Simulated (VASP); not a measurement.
# KBr (I4/mmm) in VASP: single point with HSE06

Aim: the single point of KBr with HSE06.

Everything below comes from runs of VASP 6.6.1. Logs are shortened: lines on timing, memory, paths and dates and some standing lists are left out, and cuts for length are marked.

### Step 1. The cell of the first run

It takes space group I4/mmm (No. 139, tetragonal). The conventional cell has a = 4.670 Å, b = 4.670 Å, c = 6.442 Å, α = 90.00°, β = 90.00°, γ = 90.00°. Within 4.2 Å of K (site symmetry 4/mmm) lie 6 Br at 3.22 to 3.30 Å. Br (site symmetry 4/mmm) has 6 K at 3.22 to 3.30 Å within 4.2 Å.

### Step 2. Single point, HSE06 (uniaxial x strain -2.5%)

The input, POSCAR:

```
KBr
1.0
    0.0000000000      3.3022478201      3.3022478201
    3.2210125237      0.0000000000      3.3022478201
    3.2210125237      3.3022478201      0.0000000000
K Br
1 1
Direct
    0.0000000000      0.0000000000      0.0000000000
    0.5000000000      0.5000000000      0.5000000000
```

The input, INCAR.step1:

```
SYSTEM = KBr
ALGO = Normal
EDIFF = 1E-5
ENCUT = 520
GGA = PE
ISIF = 2
ISMEAR = 0
LASPH = .True.
LCHARG = .False.
LREAL = .False.
LWAVE = .True.
NBANDS = 15
NELM = 80
PREC = Accurate
SIGMA = 0.01
```

The input, INCAR.step2:

```
SYSTEM = KBr
ALGO = Normal
EDIFF = 1E-7
ENCUT = 520
GGA = PE
HFSCREEN = 0.2079
ISIF = 2
ISMEAR = 0
ISTART = 1
LASPH = .True.
LCHARG = .False.
LHFCALC = .True.
LREAL = .False.
LWAVE = .False.
NBANDS = 15
NELM = 80
PREC = Accurate
PRECFOCK = Normal
SIGMA = 0.01
```

The input, KPOINTS:

```
k-points
0
Gamma
  4 4 4
  0 0 0
```

Potentials or basis: VASP PAW PBE potentials, release 64 (K_sv, Br).

On the command line:

```bash
$ cat potpaw_PBE.64/K_sv/POTCAR potpaw_PBE.64/Br/POTCAR > POTCAR
$ cp INCAR.step1 INCAR
$ mpirun -np 1 vasp_std > vasp.out
$ cp INCAR.step2 INCAR
$ mpirun -np 1 vasp_std > vasp.out
```

OUTCAR:

```text
SYSTEM = KBr
   EDIFF = 1E-7
   ENCUT = 520
   GGA = PE
   HFSCREEN = 0.2079
   ISIF = 2
   ISMEAR = 0
   ISTART = 1
   LASPH = .True.
   LHFCALC = .True.
   LREAL = .False.
   NELM = 80
   PREC = Accurate
   PRECFOCK = Normal

 ion  position               nearest neighbor table
   1  0.000  0.000  0.000-   2 3.22   2 3.22   2 3.30   2 3.30   2 3.30   2 3.30
   2  0.500  0.500  0.500-   1 3.22   1 3.22   1 3.30   1 3.30   1 3.30   1 3.30

  LATTYP: Found a body centered tetragonal cell.
 ALAT       =     4.6700836535
 C/A-ratio  =     1.3794239087

  Lattice vectors:

 A1 = (  -3.2210125237,   0.0000000000,  -3.3022478201)
 A2 = (  -3.2210125237,   0.0000000000,   3.3022478201)
 A3 = (   3.2210125237,   3.3022478201,   0.0000000000)

Analysis of symmetry for initial positions (statically):
=====================================================================
 Subroutine PRICEL returns:
 Original cell was already a primitive cell.

 Routine SETGRP: Setting up the symmetry group for a
 body centered tetragonal supercell.

 Subroutine GETGRP returns: Found 16 space group operations
 (whereof 16 operations were pure point group operations)
 out of a pool of 16 trial point group operations.

The static configuration has the point symmetry D_4h.

Analysis of symmetry for dynamics (positions and initial velocities):
=====================================================================
 Subroutine PRICEL returns:
 Original cell was already a primitive cell.

 Routine SETGRP: Setting up the symmetry group for a
 body centered tetragonal supercell.

 Subroutine GETGRP returns: Found 16 space group operations
 (whereof 16 operations were pure point group operations)
 out of a pool of 16 trial point group operations.

The dynamic configuration has the point symmetry D_4h.

 Subroutine INISYM returns: Found 16 space group operations
 (whereof 16 operations are pure point group operations),
 and found     1 'primitive' translations

----------------------------------------------------------------------------------------

                                     Primitive cell

  volume of cell :      70.2493

  direct lattice vectors                    reciprocal lattice vectors
     0.000000000  3.302247820  3.302247820    -0.155230691  0.151412016  0.151412016
     3.221012524  0.000000000  3.302247820     0.155230691 -0.151412016  0.151412016
     3.221012524  3.302247820  0.000000000     0.155230691  0.151412016 -0.151412016

  length of vectors
     4.670083654  4.612999278  4.612999278     0.264476397  0.264476397  0.264476397

  position of ions in fractional coordinates (direct lattice)
     0.000000000  0.000000000  0.000000000
     0.500000000  0.500000000  0.500000000

  ion indices of the primitive-cell ions
   primitive index   ion index
                 1           1
                 2           2

----------------------------------------------------------------------------------------

 KPOINTS: k-points

Automatic generation of k-mesh.
 Grid dimensions read from file:
 generate k-points for:    4    4    4

 Generating k-lattice:

  Cartesian coordinates                     Fractional coordinates (reciprocal lattice)
    -0.038807673  0.037853004  0.037853004     0.250000000  0.000000000  0.000000000
     0.038807673 -0.037853004  0.037853004     0.000000000  0.250000000  0.000000000
     0.038807673  0.037853004 -0.037853004     0.000000000  0.000000000  0.250000000

  Length of vectors
     0.066119099  0.066119099  0.066119099

  Shift w.r.t. Gamma in fractional coordinates (k-lattice)
     0.000000000  0.000000000  0.000000000

 Subroutine IBZKPT returns following result:
 ===========================================

 Found     13 irreducible k-points:

 Following reciprocal coordinates:
            Coordinates               Weight
  0.000000  0.000000  0.000000      1.000000
  0.250000  0.000000  0.000000      8.000000
  0.500000  0.000000  0.000000      4.000000
  0.250000  0.250000  0.000000      4.000000
  0.500000  0.250000  0.000000     16.000000
 -0.250000  0.250000 -0.000000      8.000000
  0.500000  0.500000  0.000000      2.000000
  0.000000  0.250000  0.250000      2.000000
  0.500000  0.250000  0.250000      4.000000
 -0.250000  0.250000  0.250000      8.000000
 -0.250000  0.500000  0.250000      4.000000
  0.500000 -0.250000  0.250000      2.000000
  0.000000  0.500000  0.500000      1.000000
   k-points           NKPTS =     13   k-points in BZ     NKDIM =     64   number of bands    NBANDS=     15
   number of dos      NEDOS =    301   number of ions     NIONS =      2
   total plane-waves  NPLWV =  46656
   dimension x,y,z NGX =    36 NGY =   36 NGZ =   36
   dimension x,y,z NGXF=    72 NGYF=   72 NGZF=   72
   ions per type =               1   1
   NGX,Y,Z   is equivalent  to a cutoff of  12.82, 12.97, 12.97 a.u.
   NGXF,Y,Z  is equivalent  to a cutoff of  25.63, 25.95, 25.95 a.u.
 SYSTEM =  KBr
   PREC   = accura    normal or accurate (medium, high low for compatibility)
   ISTART =      1    job   : 0-new  1-cont  2-samecut
   ICHARG =      0    charge: 1-file 2-atom 10-const
   ISPIN  =      1    spin polarized calculation?
   LNONCOLLINEAR =      F non collinear calculations
   LSORBIT =      F    spin-orbit coupling
   LASPH  =      T    aspherical Exc in radial PAW
   ENCUT  =  520.0 eV  38.22 Ry    6.18 a.u.   8.68  8.58  8.58*2*pi/ulx,y,z
   NELM   =     80;   NELMIN=  2; NELMDL=  0     # of ELM steps
   EDIFF  = 0.1E-06   stopping-criterion for ELM
   LREAL  =      F    real-space projection
   EDIFFG = 0.1E-05   stopping-criterion for IOM
   NSW    =      0    number of steps for IOM
   IBRION =     -1    ionic relax: 0-MD 1-quasi-New 2-CG
   NFREE  =      0    steps in history (QN), initial steepest desc. (CG)
   ISIF   =      2    stress and relaxation
   ISYM   =      3    0-nonsym 1-usesym 2-fastsym
   POTIM  = 0.5000    time-step for ionic-motion
   TEBEG  =    0.0;   TEEND  =   0.0 temperature during run
   PSTRESS=    0.0 pullay stress
   NELECT =      16.0000    total number of electrons
   NUPDOWN=      -1.0000    fix difference up-down
   EMIN   =  10.00;   EMAX   =-10.00  energy-range for DOS
   EFERMI =   0.00;   METHOD = LEGACY
   ISMEAR =     0;   SIGMA  =   0.01  broadening in eV -4-tet -1-fermi 0-gaus
   EFERMI_NEDOS =   21; number of points for ismear=-14 and -15
   IALGO  =     38    algorithm
   IMIX   =      1    mixing-type and parameters
     AMIX     =   0.40;   BMIX     =  1.00
     AMIX_MAG =   1.60;   BMIX_MAG =  1.00
  volume/ion in A,a.u.               =      35.12       237.03
  Fermi-wavevector in a.u.,A,eV,Ry     =   0.999772  1.889295 13.599619  0.999544
  Thomas-Fermi vector in A             =   2.132084
   LORBIT       =      0    0 simple, 1 ext, 2 COOP (PROOUT), +10 PAW based schemes
   GGA     = PE    functional components
   LHFCALC =     T    Hartree Fock is set to
   PRECFOCK=normal    Normal, Fast or Accurate (Low or Medium for compatibility)
   ENCUT4O =  -1.0   cutoff for four orbital integrals eV
   NKREDX  =     1    reduce k-point grid by
   NKREDY  =     1    reduce k-point grid by
   NKREDZ  =     1    reduce k-point grid by
   AEXX    =    0.2500 exact exchange contribution
   HFSCREEN=    0.2079 screening length (either q_TF or 0.3 A-1)
   HFSCREENC=   0.2079 screening length for correlation (either q_TF or 0.3 A-1)
   ENCUTFOCK=  -1.0 apply spherical cutoff to Coloumb kernel
   IVDW    =     0    specifies the selected vdW correction
   LEPSILON=     F    determine dielectric tensor
   LRPA    =     F    only Hartree local field effects (RPA)
 non-spin polarized calculation
 Gauss-broadening in eV      SIGMA  =   0.01
  energy-cutoff  :      520.00
  volume of cell :       70.25
 maximum number of plane-waves:      1920
 NGX is ok and might be reduce to    36

 number of electron      15.9999999 magnetization

 Free energy of the ion-electron system (eV)
  ---------------------------------------------------
  ext. energy  EPLUGINS =         0.00000000
  ---------------------------------------------------
  free energy    TOTEN  =        -7.15845077 eV

  energy without entropy =       -7.15845077  energy(sigma->0) =       -7.15845077

 E-fermi :  -2.4206     XC(G=0):  -6.2552

 val. band max:       -2.5126615293   @ k =   0.0000   0.0000   0.0000
 cond. band min:       3.1436324301   @ k =   0.0000   0.0000   0.0000
 fundamental gap:      5.6562939595
 Fermi energy:        -2.4206415816

 k-point     1 :       0.0000    0.0000    0.0000
  band No.  band energies     occupation
      1     -32.4383      2.00000
      2     -15.8768      2.00000
      3     -14.5673      2.00000
      4     -14.5631      2.00000
      5     -14.5631      2.00000
      6      -2.5253      2.00000
      7      -2.5253      2.00000
      8      -2.5127      2.00000
      9       3.1436      0.00000
     10       6.4030      0.00000
     11       6.4030      0.00000
     12       6.5627      0.00000
     13       7.3535      0.00000
     14       7.4900      0.00000
     15      10.2991      0.00000

 k-point     2 :       0.2500    0.0000    0.0000
  band No.  band energies     occupation
      1     -32.4349      2.00000
      2     -15.9744      2.00000
      3     -14.5666      2.00000
      4     -14.5660      2.00000
      5     -14.4187      2.00000
      6      -3.2386      2.00000
      7      -2.7129      2.00000
      8      -2.7073      2.00000
      9       4.4325      0.00000
     10       6.2909      0.00000
     11       7.1750      0.00000
     12       7.2625      0.00000
     13       8.1760      0.00000
     14       8.3377      0.00000
     15      11.4311      0.00000
[... 167 lines left out ...]
      3     -14.6316      2.00000
      4     -14.6316      2.00000
      5     -14.4288      2.00000
      6      -3.1657      2.00000
      7      -3.1657      2.00000
      8      -3.1430      2.00000
      9       6.2252      0.00000
     10       6.2252      0.00000
     11       7.1368      0.00000
     12       8.0621      0.00000
     13       9.9007      0.00000
     14      10.0843      0.00000
     15      10.6255      0.00000

 k-point    13 :       0.0000    0.5000    0.5000
  band No.  band energies     occupation
      1     -32.4291      2.00000
      2     -15.7517      2.00000
      3     -14.6721      2.00000
      4     -14.6074      2.00000
      5     -14.6074      2.00000
      6      -3.3892      2.00000
      7      -2.8628      2.00000
      8      -2.8628      2.00000
      9       4.4953      0.00000
     10       6.0782      0.00000
     11       8.4802      0.00000
     12       8.5400      0.00000
     13       8.9008      0.00000
     14      10.0674      0.00000
     15      10.0674      0.00000

------------------------ aborting loop because EDIFF is reached ----------------------------------------

  FORCE on cell =-STRESS in cart. coord.  units (eV):
  Direction    XX          YY          ZZ          XY          YZ          ZX
  --------------------------------------------------------------------------------------
  -------------------------------------------------------------------------------------
  Total        0.6864905      0.2610452      0.2610452      0.0000000      0.0000000     -0.0000000
  in kB       15.6568131      5.9536684      5.9536684      0.0000000      0.0000000     -0.0000000
  external PRESSURE =       9.1880499 kB  Pullay stress =       0.0000000 kB

 VOLUME and BASIS-vectors are now :
 -----------------------------------------------------------------------------
  energy-cutoff  :      520.00
  volume of cell :       70.25
      direct lattice vectors                 reciprocal lattice vectors
     0.000000000  3.302247820  3.302247820    -0.155230691  0.151412016  0.151412016
     3.221012524  0.000000000  3.302247820     0.155230691 -0.151412016  0.151412016
     3.221012524  3.302247820  0.000000000     0.155230691  0.151412016 -0.151412016

 POSITION                                       TOTAL-FORCE (eV/Angst)
 -----------------------------------------------------------------------------------
      0.00000      0.00000      0.00000         0.000000      0.000000      0.000000
      3.22101      3.30225      3.30225        -0.000000      0.000000      0.000000
 -----------------------------------------------------------------------------------
    total drift:                                0.000000     -0.000000     -0.000000

  FREE ENERGIE OF THE ION-ELECTRON SYSTEM (eV)
  ---------------------------------------------------
  free  energy   TOTEN  =        -7.1584507727 eV

  energy  without entropy=       -7.1584507727  energy(sigma->0) =       -7.15845077
```

It took 11 min on 1 thread of Intel Xeon Platinum 8559C (Emerald Rapids), shared host; peak memory 0.32 GiB.

What came out:

```
Free energy            : -7.1585 eV
Pressure               : 0.9 GPa
Band gap on the k mesh : 5.66 eV
```

Stress tensor (GPa, compression positive):
```
1.57 0.00 0.00
0.00 0.60 0.00
0.00 0.00 0.60
```

Caveat: the cell differs from its parent crystal (uniaxial x strain -2.5%); the PAW data sets were made with another functional, which shifts forces and pressure a little.
